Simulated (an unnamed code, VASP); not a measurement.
# Ta2N: VASP beside the unnamed code

INCAR

```
SYSTEM = Ta2N
PREC = Accurate
ENCUT = 520
EDIFF = 1E-6
ISMEAR = 0
SIGMA = 0.15
LREAL = .FALSE.
LASPH = .TRUE.
NELM = 100
ALGO = Normal
ISIF = 2
LWAVE = .FALSE.
LCHARG = .FALSE.
GGA = CA
NBANDS = 20
```

KPOINTS

```
Automatic mesh
0
G
  15 15 8
  0 0 0
```

Contents of POSCAR:

```
Ta2N
1.0
    3.0618406011     -0.2143288420      0.0000000000
   -1.7165345226      2.7587961639      0.0000000000
    0.0000000000      0.0000000000      4.5636021781
Ta N
2 1
Direct
    0.6666666667      0.3333333333      0.7466885012
    0.3333333333      0.6666666667      0.2533114988
    0.0000000000      0.0000000000      0.0000000000
```

Input for the unnamed code:

```yaml
crystal:
  lattice:
    - [3.0618406011, -0.214328842, 0.0]
    - [-1.7165345226, 2.7587961639, 0.0]
    - [0.0, 0.0, 4.5636021781]
  atoms:
    - { symbol: Ta, position: [0.6666666667, 0.3333333333, 0.7466885012] }
    - { symbol: Ta, position: [0.3333333333, 0.6666666667, 0.2533114988] }
    - { symbol: "N", position: [0.0, 0.0, 0.0] }
basis:
  ecutwfc: 520.0
kpoints:
  mp_grid: { grid: [15, 15, 8] }
hamiltonian:
  xc: lda
  pseudopotentials: { kind: paw, paw: { folder: soft_1 } }
scf:
  occupations: { method: gaussian, width: 0.15 }
output:
  forces: true
  stress: true
  eigenvalues: true
```

Change from the starting cell: engineering shear strain xy -0.1400, normal strain along z -0.0467.

Alike in both runs: task single point; functional LDA; k mesh 15 × 15 × 8; occupations gaussian, width 0.15 eV; no spin polarisation.

|  | VASP | unnamed code |
| --- | --- | --- |
| version | VASP 6.6.1 | unnamed code |
| potentials or method | VASP PAW LDA potentials, release 64 (Ta_pv, N), cutoff 520 eV | scalar-relativistic, plane waves, PAW |
| valence electrons in the cell | 27 | 31 |

```tsv
	VASP	unnamed code	unnamed code less VASP
gap on the k mesh at the Fermi level (eV)	none	none	-
pressure (GPa)	24.9	23.0	-1.95
traceless stress, the component that is largest in VASP (GPa)	26.30	26.04	-0.258
rms of the force components (eV/Å)	0.269	0.240	-0.0295
```

LDA's correlation is that of Perdew and Zunger in VASP and of Perdew and Wang (1992) in the unnamed code. Atom by atom the forces differ by 0.030 eV/Å (rms over components). A gap of «none» marks a metal or a gap that the smearing closes. VASP's potentials hold 27 valence electrons a cell and the unnamed code's 31, so a difference there can come from the potentials and not from the codes.

Neither program's run includes spin-orbit coupling.

How long it took:

|  | VASP | unnamed code |
| --- | --- | --- |
| wall time | not given | 38 s |
| run on | 1 core | 2 threads |
| processor | AMD EPYC 7R13 | Arm Neoverse N1 |
| launch command | `mpirun -np 1 vasp_std > vasp.out` | `dft run input.yaml --threads 2 --pin off --max-ram 4096MiB --backend cpu --events-out ev --progress --plain --runs-dir out` |

Each run was timed once on a host shared with other jobs, which can slow it. A run may also have computed things that aren't shown. The unnamed code was a development build.
